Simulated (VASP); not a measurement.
# RbNbTe2 (P-6m2) in VASP: a series of runs

RbNbTe2 is run at these levels: PBE; tasks: single point, relaxation of cell and atoms.

Program: VASP 6.6.1. These are calculated values, not measurements. Logs are shortened: lines on timing, memory, paths and dates and some standing lists are left out, and cuts for length are marked.

**1. The cell of the first run**

The structure is hexagonal, space group P-6m2 (No. 187). Conventional cell: a = 3.893 Å, b = 3.893 Å, c = 9.116 Å, α = 90.00°, β = 90.00°, γ = 120.00°. Rb (site symmetry -6m2) has 6 Te at 3.60 Å and 6 Rb at 3.89 Å and 2 Nb at 4.56 Å within 4.7 Å. Nb (site symmetry -6m2) has 6 Te at 2.84 Å within 3.7 Å. Te (site symmetry 3m) has 3 Nb at 2.84 Å and 1 Te at 3.48 Å and 3 Rb at 3.60 Å within 3.7 Å.

**2. Single point, PBE**

INCAR reads:

```
PREC = Accurate
ENCUT = 520
EDIFF = 1E-7
ISMEAR = 0
SIGMA = 0.02
LREAL = F
LASPH = T
NELM = 100
ALGO = Normal
ISIF = 2
LWAVE = F
LCHARG = F
GGA = PE
NBANDS = 25
```

KPOINTS reads:

```
regular mesh
0
Gamma
  9 9 4
```

POSCAR reads:

```
RbNbTe2
1.0
    3.8931243777      0.0000000000      0.0000000000
   -1.9465621888      3.3715446112      0.0000000000
    0.0000000000      0.0000000000      9.1156518250
Rb Nb Te
1 1 2
Direct
    0.3333333333      0.6666666667      0.5000000000
    0.3333333333      0.6666666667      0.0000000000
    0.6666666667      0.3333333333      0.1909816560
    0.6666666667      0.3333333333      0.8090183440
```

Potentials or basis: VASP PAW PBE potentials, release 64 (Rb_sv, Nb_sv, Te).

Started as:

```console
$ cat potpaw_PBE.64/Rb_sv/POTCAR potpaw_PBE.64/Nb_sv/POTCAR potpaw_PBE.64/Te/POTCAR > POTCAR
$ mpirun -np 1 vasp_std > vasp.out
```

OUTCAR:

```text
PREC = Accurate
   ENCUT = 520
   EDIFF = 1E-7
   ISMEAR = 0
   LREAL = F
   LASPH = T
   NELM = 100
   ISIF = 2
   GGA = PE

 ion  position               nearest neighbor table
   1  0.333  0.667  0.500-   3 3.60   4 3.60   3 3.60   4 3.60   3 3.60   4 3.60
   2  0.333  0.667  0.000-   3 2.84   4 2.84   3 2.84   4 2.84   3 2.84   4 2.84
   3  0.667  0.333  0.191-   2 2.84   2 2.84   2 2.84   4 3.48   1 3.60   1 3.60   1 3.60
   4  0.667  0.333  0.809-   2 2.84   2 2.84   2 2.84   3 3.48   1 3.60   1 3.60   1 3.60

  LATTYP: Found a hexagonal cell.
 ALAT       =     3.8931243777
 C/A-ratio  =     2.3414745949

  Lattice vectors:

 A1 = (   3.8931243777,   0.0000000000,   0.0000000000)
 A2 = (  -1.9465621888,   3.3715446112,   0.0000000000)
 A3 = (   0.0000000000,   0.0000000000,   9.1156518250)

Analysis of symmetry for initial positions (statically):
=====================================================================
 Subroutine PRICEL returns:
 Original cell was already a primitive cell.

 Routine SETGRP: Setting up the symmetry group for a
 hexagonal supercell.

 Subroutine GETGRP returns: Found 12 space group operations
 (whereof 12 operations were pure point group operations)
 out of a pool of 24 trial point group operations.

The static configuration has the point symmetry D_3h.

Analysis of symmetry for dynamics (positions and initial velocities):
=====================================================================
 Subroutine PRICEL returns:
 Original cell was already a primitive cell.

 Routine SETGRP: Setting up the symmetry group for a
 hexagonal supercell.

 Subroutine GETGRP returns: Found 12 space group operations
 (whereof 12 operations were pure point group operations)
 out of a pool of 24 trial point group operations.

The dynamic configuration has the point symmetry D_3h.

 Subroutine INISYM returns: Found 12 space group operations
 (whereof 12 operations are pure point group operations),
 and found     1 'primitive' translations

----------------------------------------------------------------------------------------

                                     Primitive cell

  volume of cell :     119.6506

  direct lattice vectors                    reciprocal lattice vectors
     3.893124378  0.000000000  0.000000000     0.256863101  0.148299980  0.000000000
    -1.946562189  3.371544611  0.000000000     0.000000000  0.296599961  0.000000000
[... 89 lines left out ...]
   EDIFF  = 0.1E-06   stopping-criterion for ELM
   LREAL  =      F    real-space projection
   EDIFFG = 0.1E-05   stopping-criterion for IOM
   NSW    =      0    number of steps for IOM
   IBRION =     -1    ionic relax: 0-MD 1-quasi-New 2-CG
   NFREE  =      0    steps in history (QN), initial steepest desc. (CG)
   ISIF   =      2    stress and relaxation
   ISYM   =      2    0-nonsym 1-usesym 2-fastsym
   POTIM  = 0.5000    time-step for ionic-motion
   TEBEG  =    0.0;   TEEND  =   0.0 temperature during run
   PSTRESS=    0.0 pullay stress
   NELECT =      34.0000    total number of electrons
   NUPDOWN=      -1.0000    fix difference up-down
   EMIN   =  10.00;   EMAX   =-10.00  energy-range for DOS
   EFERMI =   0.00;   METHOD = LEGACY
   ISMEAR =     0;   SIGMA  =   0.02  broadening in eV -4-tet -1-fermi 0-gaus
   EFERMI_NEDOS =   21; number of points for ismear=-14 and -15
   IALGO  =     38    algorithm
   IMIX   =      4    mixing-type and parameters
     AMIX     =   0.40;   BMIX     =  1.00
     AMIX_MAG =   1.60;   BMIX_MAG =  1.00
  volume/ion in A,a.u.               =      29.91       201.86
  Fermi-wavevector in a.u.,A,eV,Ry     =   1.076290  2.033894 15.761005  1.158401
  Thomas-Fermi vector in A             =   2.212171
   LORBIT       =      0    0 simple, 1 ext, 2 COOP (PROOUT), +10 PAW based schemes
   GGA     = PE    functional components
   LHFCALC =     F    Hartree Fock is set to
   AEXX    =    0.0000 exact exchange contribution
   IVDW    =     0    specifies the selected vdW correction
   LEPSILON=     F    determine dielectric tensor
   LRPA    =     F    only Hartree local field effects (RPA)
 non-spin polarized calculation
 Gauss-broadening in eV      SIGMA  =   0.02
  energy-cutoff  :      520.00
  volume of cell :      119.65
 maximum number of plane-waves:      3255
 NGX is ok and might be reduce to    30

 number of electron      34.0000000 magnetization

 Free energy of the ion-electron system (eV)
  ---------------------------------------------------
  ext. energy  EPLUGINS =         0.00000000
  ---------------------------------------------------
  free energy    TOTEN  =       -19.88128305 eV

  energy without entropy =      -19.88128305  energy(sigma->0) =      -19.88128305

 E-fermi :   6.4235     XC(G=0):  -9.3825

 val. band max:        6.3314295388   @ k =   0.0000   0.0000   0.5000
 cond. band min:       6.9189345039   @ k =   0.2222  -0.0000   0.0000
 fundamental gap:      0.5875049651
 Fermi energy:         6.4234679758

 k-point     1 :       0.0000    0.0000    0.0000
  band No.  band energies     occupation
      1     -49.0969      2.00000
      2     -25.1464      2.00000
      3     -25.1464      2.00000
      4     -25.1385      2.00000
      5     -22.3050      2.00000
      6      -6.6901      2.00000
[... 661 lines left out ...]
     24      10.5263      0.00000
     25      10.6235      0.00000

 [... further k-points ...]

------------------------ aborting loop because EDIFF is reached ----------------------------------------

  FORCE on cell =-STRESS in cart. coord.  units (eV):
  Direction    XX          YY          ZZ          XY          YZ          ZX
  --------------------------------------------------------------------------------------
  -------------------------------------------------------------------------------------
  Total       -0.0295173     -0.0295173     -0.0160668     -0.0000000      0.0000000      0.0000000
  in kB       -0.3952505     -0.3952505     -0.2151416     -0.0000000      0.0000000      0.0000000
  external PRESSURE =      -0.3352142 kB  Pullay stress =       0.0000000 kB

 VOLUME and BASIS-vectors are now :
 -----------------------------------------------------------------------------
  energy-cutoff  :      520.00
  volume of cell :      119.65
      direct lattice vectors                 reciprocal lattice vectors
     3.893124378  0.000000000  0.000000000     0.256863101  0.148299980  0.000000000
    -1.946562189  3.371544611  0.000000000     0.000000000  0.296599961  0.000000000
     0.000000000  0.000000000  9.115651825     0.000000000  0.000000000  0.109701426

 POSITION                                       TOTAL-FORCE (eV/Angst)
 -----------------------------------------------------------------------------------
     -0.00000      2.24770      4.55783         0.000000     -0.000000      0.000000
     -0.00000      2.24770      0.00000         0.000000     -0.000000      0.000000
      1.94656      1.12385      1.74092        -0.000000      0.000000     -0.015550
      1.94656      1.12385      7.37473        -0.000000     -0.000000      0.015550
 -----------------------------------------------------------------------------------
    total drift:                                0.000001     -0.000000     -0.000000

  FREE ENERGIE OF THE ION-ELECTRON SYSTEM (eV)
  ---------------------------------------------------
  free  energy   TOTEN  =       -19.8812830503 eV

  energy  without entropy=      -19.8812830503  energy(sigma->0) =      -19.88128305
```

OSZICAR:

```text
N       E                     dE             d eps       ncg     rms          rms(c)
DAV:   1     0.248723359391E+03    0.24872E+03   -0.15715E+04  1808   0.121E+03
DAV:   2     0.202863411612E+01   -0.24669E+03   -0.23654E+03  2264   0.347E+02
DAV:   3    -0.195900029582E+02   -0.21619E+02   -0.21382E+02  3015   0.834E+01
DAV:   4    -0.208550995376E+02   -0.12651E+01   -0.12579E+01  2807   0.199E+01
DAV:   5    -0.208880946709E+02   -0.32995E-01   -0.32990E-01  2702   0.242E+00    0.834E+00
DAV:   6    -0.201183229551E+02    0.76977E+00   -0.34889E+00  2693   0.118E+01    0.460E+00
DAV:   7    -0.199287303791E+02    0.18959E+00   -0.68860E-01  2601   0.542E+00    0.299E+00
DAV:   8    -0.198799923628E+02    0.48738E-01   -0.14236E-01  2430   0.236E+00    0.961E-01
DAV:   9    -0.198807508137E+02   -0.75845E-03   -0.43328E-02  2808   0.105E+00    0.405E-01
DAV:  10    -0.198810449625E+02   -0.29415E-03   -0.35459E-03  2243   0.404E-01    0.114E-01
DAV:  11    -0.198812488171E+02   -0.20385E-03   -0.59471E-04  2447   0.145E-01    0.554E-02
DAV:  12    -0.198812775584E+02   -0.28741E-04   -0.69729E-05  2182   0.466E-02    0.295E-02
DAV:  13    -0.198812818736E+02   -0.43152E-05   -0.13896E-05  2287   0.203E-02    0.111E-02
DAV:  14    -0.198812828822E+02   -0.10086E-05   -0.45297E-06  2755   0.119E-02    0.268E-03
DAV:  15    -0.198812829847E+02   -0.10254E-06   -0.53630E-07  2161   0.385E-03    0.269E-03
DAV:  16    -0.198812830503E+02   -0.65595E-07   -0.46324E-08  1763   0.161E-03
   1 F= -.19881283E+02 E0= -.19881283E+02  d E =-.221085E-13
```

stdout:

```text
POSCAR found type information on POSCAR RbNbTe
 POSCAR found :  3 types and       4 ions
 scaLAPACK will be used
 LDA part: xc-table for (Slater+PW92), standard interpolation
 POSCAR, INCAR and KPOINTS ok, starting setup
 FFT: planning ... GRIDC
 FFT: planning ... GRID_SOFT
 FFT: planning ... GRID
 WAVECAR not read
 entering main loop
```

It took 2.8 min on 1 thread of Intel Xeon 6975P-C (Granite Rapids), shared host; peak memory 0.3 GiB.

What came out:

```yaml
Free_energy: -19.8813 eV
Pressure: 0.0 GPa
Largest_force: 0.016 eV/Å
Band_gap_on_the_k_mesh: 0.59 eV (least direct gap 0.76 eV)
```

Forces in eV/Å, atoms in the order of the input:
```
Rb   0.000  0.000  0.000
Nb   0.000  0.000  0.000
Te   0.000  0.000 -0.016
Te   0.000  0.000  0.016
```

Caveat: spin-orbit coupling is left out, which moves the levels of the heavy elements.

**3. Relaxation of cell and atoms, PBE**

INCAR reads:

```
PREC     = Accurate       # precision mode
ENCUT    = 600            # plane-wave cutoff, eV
EDIFF    = 1E-7           # SCF threshold, eV
ISMEAR   = 0              # smearing method
SIGMA    = 0.02           # smearing width, eV
LREAL    = False          # projectors in reciprocal space
LASPH    = True           # aspherical terms in the spheres
NELM     = 100            # most SCF steps
ALGO     = Normal         # electronic algorithm
ISIF     = 3              # what is computed and relaxed
LWAVE    = False          # write WAVECAR
LCHARG   = False          # write CHGCAR
GGA      = PE             # functional
IBRION   = 2              # ionic algorithm
NSW      = 100            # ionic steps
EDIFFG   = -0.01          # ionic threshold
```

KPOINTS is that of step 2.

POSCAR reads:

```
RbNbTe2
1.0
    3.8922423973      0.0000000000      0.0000000000
   -1.9461211986      3.3707807937      0.0000000000
    0.0000000000      0.0000000000      9.1187106070
Rb Nb Te
1 1 2
Direct
    0.3333333333      0.6666666667      0.5000000000
    0.3333333333      0.6666666667      0.0000000000
    0.6666666667      0.3333333333      0.1910287697
    0.6666666667      0.3333333333      0.8089712303
```

Potentials or basis: VASP PAW PBE potentials, release 64 (Rb_sv, Nb_sv, Te).

Started as:

```console
$ cat potpaw_PBE.64/Rb_sv/POTCAR potpaw_PBE.64/Nb_sv/POTCAR potpaw_PBE.64/Te/POTCAR > POTCAR
$ mpirun -np 1 vasp_std > vasp.out
```

Run time: 5.1 min. Hardware: 1 thread of Intel Xeon 6975P-C (Granite Rapids), shared host; peak memory 0.36 GiB.

It converged, with:

```yaml
Free_energy: -19.8811 eV
Relaxed_volume: 29.89 Å³/atom
Relaxed_cell: a = 3.892 Å, b = 3.892 Å, c = 9.115 Å, α = 90.00°, β = 90.00°, γ = 120.00°
Space_group_after_relaxing_to_0.1_Å: P-6m2 (No. 187)
Energy_gained_by_relaxing: 0.0 meV/atom
Ionic_steps: 3
Pressure_after_relaxing: 0.0 GPa
Largest_force_after_relaxing: 0.007 eV/Å
Band_gap_on_the_k_mesh: 0.59 eV (least direct gap 0.76 eV)
```

Forces on the atoms (eV/Å):
```
Rb   0.000  0.000  0.000
Nb   0.000  0.000  0.000
Te   0.000  0.000 -0.007
Te   0.000  0.000  0.007
```

Final structure:
```
CELL_PARAMETERS angstrom
3.89152 0.00000 0.00000
-1.94576 3.37015 0.00000
0.00000 0.00000 9.11518
ATOMIC_POSITIONS crystal
Rb 0.33333 0.66667 0.50000
Nb 0.33333 0.66667 0.00000
Te 0.66667 0.33333 0.19095
Te 0.66667 0.33333 0.80905
```

Levels at points of the mesh, in eV from the valence-band top:
```
           k point  band 13  band 14  band 15  band 16  band 17  band 18  band 19  band 20  band 21
(0.00, 0.00, 0.00)    -2.28    -1.77    -1.46    -1.46    -0.79     1.34     1.80     1.80     2.01
(0.00, 0.00, 0.50)    -2.28    -2.28    -1.46    -1.46     0.00     1.40     1.72     1.72     2.05
```

Caveat: spin-orbit coupling is left out, which moves the levels of the heavy elements.
